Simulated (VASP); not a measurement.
A run of VASP 6.6.1:

Contents of INCAR:

```
SYSTEM = Ca2GePd2
  ALGO = Normal
  EDIFF = 1E-7
  ENCUT = 520
  GGA = PE
  ISIF = 2
  ISMEAR = -1
  LASPH = .TRUE.
  LCHARG = .FALSE.
  LREAL = .FALSE.
  LWAVE = .FALSE.
  NBANDS = 65
  NELM = 80
  PREC = Accurate
  SIGMA = 0.1
```

KPOINTS

```
k-points
0
G
  3 3 3
  0 0 0
```

File POSCAR:

```
Ca2GePd2
1.0
    6.4875510000      0.1219530000      0.7115520000
   -1.0522990000      6.2983560000      0.7748380000
   -0.3079820000      0.1529420000      6.0108680000
Pd Ge Ca
4 2 4
Direct
    0.4537656841      0.7142745842      0.3994213531
    0.8224629750      0.9535670474      0.6758669199
    0.4057876552      0.4209554361      0.0808200603
    0.0771090835      0.2795628864      0.8255007313
    0.7801135443      0.6243640332      0.1420594610
    0.7753080291      0.5950766490      0.5983135914
    0.4514443855      0.2629005223      0.5870717057
    0.2100884778      0.7090008662      0.8247716154
    0.1247847999      0.0224149984      0.2643059428
    0.6848156911      0.1238855803      0.0923172444
```

Potentials or basis: VASP PAW PBE potentials, release 64 (Pd, Ge_d, Ca_sv).

Run with:

```console
$ cat potpaw_PBE.64/Pd/POTCAR potpaw_PBE.64/Ge_d/POTCAR potpaw_PBE.64/Ca_sv/POTCAR > POTCAR
$ mpirun -np 1 vasp_std > vasp.out
```

Hardware: 1 thread of Intel(R) Xeon(R) Platinum 8488C (Sapphire Rapids) (shared host).

Estimate the wall time of this run.

It took 4 min on 1 thread of Intel(R) Xeon(R) Platinum 8488C (Sapphire Rapids), with other jobs on the host, peak memory 0.44 GiB. Counts: scf iterations 16, k points 14.
